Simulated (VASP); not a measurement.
A run of VASP 6.6.1 is set up as follows.

File INCAR:

```
PREC = Accurate
ENCUT = 1000
EDIFF = 1E-8
ISMEAR = -1
SIGMA = 0.05
LREAL = F
LASPH = T
NELM = 120
ALGO = Normal
ISIF = 2
LWAVE = F
LCHARG = F
GGA = PE
LEFG = T
NBANDS = 8
GGA_COMPAT = F
```

Contents of KPOINTS:

```
Automatic mesh
0
Gamma
  17 17 9
```

The input POSCAR:

```
H
1.0
    1.9322960424      0.0000000000      0.0000000000
   -0.9661480212      1.6734174604      0.0000000000
    0.0000000000      0.0000000000      1.9047121369
H
2
Direct
    0.3621939311      0.6877940905      0.2500000000
    0.6666666667      0.3333333333      0.7500000000
```

Potentials or basis: VASP PAW PBE potentials, release 64 (H_h).

Command:

```sh
$ cat potpaw_PBE.64/H_h/POTCAR > POTCAR
$ mpirun -np 1 vasp_std > vasp.out
```

(1) Estimate the largest force.

(2) Estimate the pressure.

(3) Predict the band gap on the k mesh.

## Answers

(1) 0.276 eV/Å.

(2) -0.1 GPa.

(3) zero (bands 1 and 2 overlap by 7.91 eV).

Caveat: the k points lie up to 0.37 Å⁻¹ apart, too coarse for converged energies and pressures of a metal; the cell differs from its parent crystal (atom 1 (H) moved by [0.035355, 0.035355, 0.0] A); the nearest neighbours stand farther apart than a usual bond; without QUAD_EFG the Cq values of the log hold for a quadrupole moment of 1 mb, not for the nuclei.

Time and hardware: the VASP run behind this (2 atoms in its input) took 65 s (wall time) on one MPI rank of AMD EPYC 7R43 (Zen 3). The host was shared, so the time is rough.
